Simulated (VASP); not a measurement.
**CdS: single point with PBEsol**

Crystal: CdS.

```
Cd S
1.0
     4.30222    0.00000    0.00000
    -2.15111    3.72584    0.00000
     0.00000    0.00000    6.42664
Cd S
2 2
Direct
  0.66667 0.33333 0.48976
  0.33333 0.66667 0.98976
  0.33333 0.66667 0.38624
  0.66667 0.33333 0.88624
```

```
Program                : VASP 6.6.1
Task                   : single point
Functional             : PBEsol
Potentials or basis    : VASP PAW PBE potentials, release 64 (Cd, S)
Cutoff                 : 400 eV
k mesh                 : 6 × 6 × 4
Occupations            : fermi-dirac, width 0.05 eV
Spin                   : no spin polarisation
Dipole correction      : no
Further INCAR settings : ALGO = Normal; EDIFF = 1e-06; NBANDS = 26
```

The pressure is -2.5 GPa, the largest force is 0.007 eV/Å and the band gap on the k mesh is 0.94 eV.

Forces on the atoms (eV/Å):
```
Cd   0.000  0.000 -0.007
Cd   0.000  0.000 -0.007
S    0.000  0.000  0.007
S    0.000  0.000  0.007
```

Stress tensor (GPa, compression positive):
```
-3.78  0.00  0.00
 0.00 -3.78  0.00
 0.00  0.00 -0.02
```

Levels at points of the mesh, in eV from the valence-band top:
| k point | band 14 | band 15 | band 16 | band 17 | band 18 | band 19 | band 20 | band 21 | band 22 | band 23 |
| --- | --- | --- | --- | --- | --- | --- | --- | --- | --- | --- |
| (0.00, 0.00, 0.00) | -0.96 | -0.96 | -0.13 | -0.13 | 0.00 | 0.94 | 1.99 | 6.00 | 6.00 | 7.21 |
| (0.50, 0.00, 0.00) | -3.43 | -2.49 | -2.04 | -1.18 | -0.85 | 3.30 | 3.54 | 5.31 | 6.44 | 7.06 |
| (0.00, 0.00, 0.50) | -2.25 | -0.55 | -0.55 | -0.55 | -0.55 | 2.49 | 2.49 | 6.17 | 6.17 | 6.31 |
| (0.50, 0.00, 0.50) | -4.11 | -1.48 | -1.48 | -1.01 | -1.01 | 3.43 | 3.43 | 5.19 | 5.19 | 7.55 |

Wall time 16 s on 1 thread of Intel Xeon 8481C (shared host), peak memory 0.19 GiB.

Caveat: the PAW data sets were made with another functional, which shifts forces and pressure a little.
